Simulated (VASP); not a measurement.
Input of a VASP 6.6.1 run:

The input INCAR:

```
ALGO = Normal ; EDIFF = 1E-6
ENCUT = 500 ; GGA = PE
GGA_COMPAT = F ; ISIF = 2
ISMEAR = -5 ; LASPH = T
LCHARG = F ; LREAL = F
LWAVE = F ; NBANDS = 26
NELM = 120 ; PREC = Accurate
SIGMA = 0.1
```

File KPOINTS:

```
k-points
0
Gamma
  6 6 16
```

The input POSCAR:

```
GaH3
1.0
    7.3402061358      0.0000000000      0.0000000000
   -3.6701030679      6.3568049826      0.0000000000
    0.0000000000      0.0000000000      2.5068710791
Ga H
2 6
Direct
    0.6666666667      0.3333333333      0.2500000000
    0.3333333333      0.6666666667      0.7500000000
    0.2284332888      0.4568665776      0.2500000000
    0.2284332888      0.7715667112      0.2500000000
    0.5431334224      0.7715667112      0.2500000000
    0.4568665776      0.2284332888      0.7500000000
    0.7715667112      0.2284332888      0.7500000000
    0.7715667112      0.5431334224      0.7500000000
```

Potentials or basis: VASP PAW PBE potentials, release 64 (Ga_d, H).

Run with:

```sh
$ cat potpaw_PBE.64/Ga_d/POTCAR potpaw_PBE.64/H/POTCAR > POTCAR
$ mpirun -np 1 vasp_std > vasp.out
```

Task: Predict the pressure.

Result: -0.2 GPa.

Task: What does it give for the largest force?

Result: 0.021 eV/Å.

Task: Predict the band gap on the k mesh.

Result: Zero (bands 16 and 17 overlap by 0.32 eV).

Stress tensor (GPa, compression positive):
```
-0.13  0.00  0.00
 0.00 -0.13  0.00
 0.00  0.00 -0.35
```

Caveat: tetrahedron occupations give inexact forces and stress in metals.

Cost: the PBE single point behind this (8 atoms in its input) took 2.1 min of wall time on one MPI rank of AMD EPYC 7R13 (Zen 3). The host was shared with other jobs.
